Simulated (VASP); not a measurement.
Runs of VASP 6.6.1 on PbS. The structure is that of space group Fm-3m (No. 225), or close to it. The cells are those of the table. 

```csv
cell,pressure (GPa),moment (μB)
"a = 4.283 Å, angles 60.0°, 2 atoms",-1.4,0.00
"a = 4.155 Å, angles 60.0°, 2 atoms",3.7,0.00
"a = 4.324 Å, angles 60.0°, 2 atoms",-2.7,0.00
"a = 4.110 Å, angles 60.0°, 2 atoms",(a),0.00
```

Alike in all rows: task single point; level PBE; potentials or basis VASP PAW PBE potentials, release 64 (Pb_d, S); spin non-collinear, zero start, SOC; k mesh 12 × 12 × 12; cutoff (eV) 500; smearing gaussian 0.1 eV.

Q: Estimate the missing entries.

A: (a) 6.0.

Caveats: the cell stands under pressure (at least some runs).

Time and hardware: 4 timed runs behind this (PBE single point with spin-orbit coupling; inputs of 2 atoms) took 3.2 to 6 min of wall time each, on one MPI rank of virtual AMD Turin. The hosts were shared, so the times are rough.
